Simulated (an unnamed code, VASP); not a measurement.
# BaO in VASP and in the unnamed code

```xyz
2
Lattice="0.0000 2.7171 2.7171 2.7171 0.0000 2.7171 2.7171 2.7171 0.0000" Properties=species:S:1:pos:R:3 pbc="T T T"
Ba    0.0000    0.0000    0.0000
O     2.7171    2.7171    2.7171
```

Alike in both runs: task single point; functional LDA; k mesh 8 × 8 × 8; no spin polarisation.

|  | VASP | unnamed code |
| --- | --- | --- |
| version | VASP 6.6.1 | unnamed code |
| potentials or method | VASP PAW LDA potentials, release 64 (Ba_sv, O), cutoff 600 eV | scalar-relativistic, plane waves, PAW |
| occupations | gaussian, width 0.01 eV | fixed |
| valence electrons in the cell | 16 | 16 |

```csv
,VASP,unnamed code,unnamed code less VASP
gap on the k mesh at the Fermi level (eV),1.60,1.69,+0.088
least direct gap on the mesh (eV),1.60,1.69,+0.088
```

LDA's correlation is that of Perdew and Zunger in VASP and of Perdew and Wang (1992) in the unnamed code.

Neither program's run includes spin-orbit coupling.

How long it took:

|  | VASP | unnamed code |
| --- | --- | --- |
| wall time | not given | 0.77 s |
| run on | 1 core | 4 threads |
| processor | Intel Xeon 6975P-C (Granite Rapids) | Intel Xeon Platinum 8259CL (Skylake/Cascade Lake) |
| launch command | `mpirun -np 1 vasp_std > vasp.out` | `dft run input.yaml --threads 4 --pin off --max-ram 10240MiB --backend cpu --events-out ev --progress --plain --runs-dir out` |

Each time is that of a single run on a host shared with other jobs, which can slow it. A run may also have computed things that aren't shown. The unnamed code was a development build. These times show the scale of the cost.
